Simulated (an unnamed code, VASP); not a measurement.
## One calculation of Lu, two programs

File INCAR:

```
SYSTEM = Lu
PREC     = Accurate       ! precision mode
ENCUT    = 520            ! plane-wave cutoff, eV
EDIFF    = 1E-6           ! SCF threshold, eV
ISMEAR   = -1             ! smearing method
SIGMA    = 0.1            ! smearing width, eV
LREAL    = .False.        ! projectors in reciprocal space
LASPH    = .True.         ! aspherical terms in the spheres
NELM     = 80             ! most SCF steps
ALGO     = Normal         ! electronic algorithm
ISIF     = 2              ! what is computed and relaxed
LWAVE    = .False.        ! write WAVECAR
LCHARG   = .False.        ! write CHGCAR
GGA      = PE             ! functional
ISYM     = 0            
NBANDS   = 18             ! bands
```

File KPOINTS:

```
regular mesh
0
Gamma
  15 15 15
  0 0 0
```

Contents of POSCAR:

```
Lu
1.0
    0.0000000000      2.2275365686      2.2275365686
    2.2275365686      0.0000000000      2.2275365686
    2.2275365686      2.2275365686      0.0000000000
Lu
1
Direct
    0.0000000000      0.0000000000      0.0000000000
```

Input for the unnamed code:

```yaml
crystal:
  lattice:
    - [0.0, 2.2275365686, 2.2275365686]
    - [2.2275365686, 0.0, 2.2275365686]
    - [2.2275365686, 2.2275365686, 0.0]
  atoms:
    - { symbol: Lu, position: [0.0, 0.0, 0.0] }
  symmetry: { detect: false }
kpoints:
  mp_grid: { grid: [15, 15, 15] }
scf:
  occupations: { method: fermi_dirac, width: 0.1 }
hamiltonian:
  xc: pbe
  pseudopotentials: { kind: paw }
output:
  forces: true
  stress: true
  eigenvalues: true
  populations: true
basis:
  ecutwfc: "33.1 Ry"
```

Alike in both runs: task single point; functional PBE; k mesh 15 × 15 × 15; occupations fermi-dirac, width 0.1 eV; no spin polarisation.

|  | VASP | unnamed code |
| --- | --- | --- |
| version | VASP 6.6.1 | unnamed code |
| potentials or method | VASP PAW PBE potentials, release 64 (Lu) | PAW with the unnamed code's default frozen-core files, scalar-relativistic |
| plane-wave cutoff (eV) | 520 | 450 |
| valence electrons in the cell | 25 | 25 |

```tsv
	VASP	unnamed code	unnamed code less VASP
gap on the k mesh at the Fermi level (eV)	none	none	-
pressure (GPa)	19.0	18.4	-0.55
```

A gap of «none» marks a metal or a gap that the smearing closes. The functional is the same, so the differences come from potentials, cutoffs and numerics.

Spin-orbit coupling is off throughout.

Run times:

|  | unnamed code | VASP |
| --- | --- | --- |
| wall time | 112 s | not given |
| run on | 1 thread | 1 core |
| processor | Arm Neoverse V1 | Intel Xeon 8259CL |
| launch command | `dft run input.yaml --threads 1 --pin off --max-ram 2048MiB --backend cpu --events-out ev --progress --plain --runs-dir out` | `mpirun -np 1 vasp_std > vasp.out` |

Each time is that of a single run on a host shared with other jobs, which can slow it. A time includes anything else that the run computed. The unnamed code was a development build. These times show the scale of the cost.
